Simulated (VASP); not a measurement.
A run of VASP 6.6.1 is set up as follows.

Contents of POSCAR:

```
CsLiCr2Te2S3
1.0
    3.5818505324      0.0000000000      0.0000000000
   -1.7909252662      3.1019735536      0.0000000000
    0.0000000000      0.0000000000     18.4048420869
Cs Li Cr Te S
1 1 2 2 3
Direct
    0.0000000000      0.0000000000      0.3825807811
    0.6666666667      0.3333333333      0.0123096973
    0.0000000000      0.0000000000      0.8571085408
    0.3333333333      0.6666666667      0.1702608406
    0.3333333333      0.6666666667      0.5540395794
    0.6666666667      0.3333333333      0.7599427368
    0.0000000000      0.0000000000      0.0995993470
    0.3333333333      0.6666666667      0.9246989946
    0.6666666667      0.3333333333      0.2394694825
```

File INCAR.step1:

```
SYSTEM = CsLiCr2Te2S3
PREC = Accurate
ENCUT = 520
ISMEAR = -1
SIGMA = 0.05
LREAL = .FALSE.
LASPH = .TRUE.
NELM = 150
ISPIN = 2
MAGMOM = 0 0 3 3 0 0 0 0 0
LMAXMIX = 4
NBANDS = 47
GGA = PE
ALGO = Normal
EDIFF = 1E-4
LWAVE = .TRUE.
LCHARG = .FALSE.
```

Contents of INCAR.step2:

```
SYSTEM = CsLiCr2Te2S3
PREC = Accurate
ENCUT = 520
EDIFF = 1E-6
ISMEAR = -1
SIGMA = 0.05
LREAL = .FALSE.
LASPH = .TRUE.
NELM = 150
ALGO = Normal
ISIF = 2
LWAVE = .FALSE.
LCHARG = .FALSE.
ISPIN = 2
MAGMOM = 0 0 3 3 0 0 0 0 0
LORBIT = 11
LMAXMIX = 4
METAGGA = R2SCAN
LMIXTAU = .TRUE.
IVDW = 13
VDW_S6 = 1.0
VDW_S8 = 0.6018749
VDW_A1 = 0.51559235
VDW_A2 = 5.77342911
NBANDS = 47
ISTART = 1
```

Contents of KPOINTS:

```
Automatic mesh
0
G
  6 6 1
  0 0 0
```

Potentials or basis: VASP PAW PBE potentials, release 64 (Cs_sv, Li_sv, Cr_pv, Te, S).

Launch:

```sh
$ cat potpaw_PBE.64/Cs_sv/POTCAR potpaw_PBE.64/Li_sv/POTCAR potpaw_PBE.64/Cr_pv/POTCAR potpaw_PBE.64/Te/POTCAR potpaw_PBE.64/S/POTCAR > POTCAR
$ cp INCAR.step1 INCAR
$ mpirun -np 1 vasp_std > vasp.out
$ cp INCAR.step2 INCAR
$ mpirun -np 1 vasp_std > vasp.out
```

(1) What does it give for the net moment?

(2) What does it give for the largest force?

(3) Predict the dispersion energy per atom.

Results:

(1) 5.98 μB per cell.

(2) 0.023 eV/Å.

(3) -0.122 eV.

Caveat: the PAW data sets were made with another functional, which shifts forces and pressure a little; the run started ferromagnetic, and an antiferromagnetic order may lie lower in energy.

Run time: the r2SCAN+D4 single point behind this (9 atoms in its input) took 15 min (wall time) on one MPI rank of Intel Xeon 8481C. The host was shared, so the time is rough.
